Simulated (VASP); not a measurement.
The system is NbC.

```
Nb C
1.0
     0.00000    2.23455    2.23455
     2.23455    0.00000    2.23455
     2.23455    2.23455    0.00000
Nb C
1 1
Direct
  0.00000 0.00000 0.00000
  0.50000 0.50000 0.50000
```

| Property | Result |
| --- | --- |
| Program | VASP 6.6.1 |
| Task | relaxation of cell and atoms |
| Functional | revPBE |
| Dispersion | D3(BJ) |
| Potentials or basis | VASP PAW PBE potentials, release 64 (Nb_sv, C) |
| Cutoff | 600 eV |
| k mesh | 11 × 11 × 11 |
| Occupations | methfessel-paxton, width 0.1 eV |
| Spin | no spin polarisation |

At the start: pressure -8.7 GPa; volume 11.16 Å³/atom.

Problem. How do energy, volume and symmetry change on relaxing?

Solution. Over 4 steps the energy falls by 8.7 meV/atom and the volume is 10.84 Å³/atom (-2.8 %); space group Fm-3m (No. 225, to 0.1 Å) before and after.

Step by step:
| step | energy change (eV) | largest force (eV/Å) | pressure (GPa) | volume (Å³) |
| --- | --- | --- | --- | --- |
| 1 | 0.0000 | 0.0000 | -8.66 | 22.32 |
| 2 | 0.0647 | 0.0000 | 21.96 | 20.42 |
| 3 | -0.0174 | 0.0000 | -0.18 | 21.70 |
| 4 | -0.0174 | 0.0000 | 0.00 | 21.69 |

Final structure:
```yaml
crystal:
  lattice:
    - [0.00000, 2.21340, 2.21340]
    - [2.21340, 0.00000, 2.21340]
    - [2.21340, 2.21340, 0.00000]
  atoms:
    - { symbol: Nb, position: [0.00000, 0.00000, 0.00000] }
    - { symbol: C, position: [0.50000, 0.50000, 0.50000] }
```

Caveat: the PAW data sets were made with another functional, which shifts forces and pressure a little; an odd number of electrons without spin polarisation forces a metal; a magnetic or distorted state may lie lower.

The revPBE+D3(BJ) cell relaxation behind this (2 atoms in its input) took 2.6 min of wall time on one MPI rank of Intel Xeon 8259CL. Launch command: `mpirun -np 1 vasp_std > vasp.out`. The host was shared, so the time is rough.
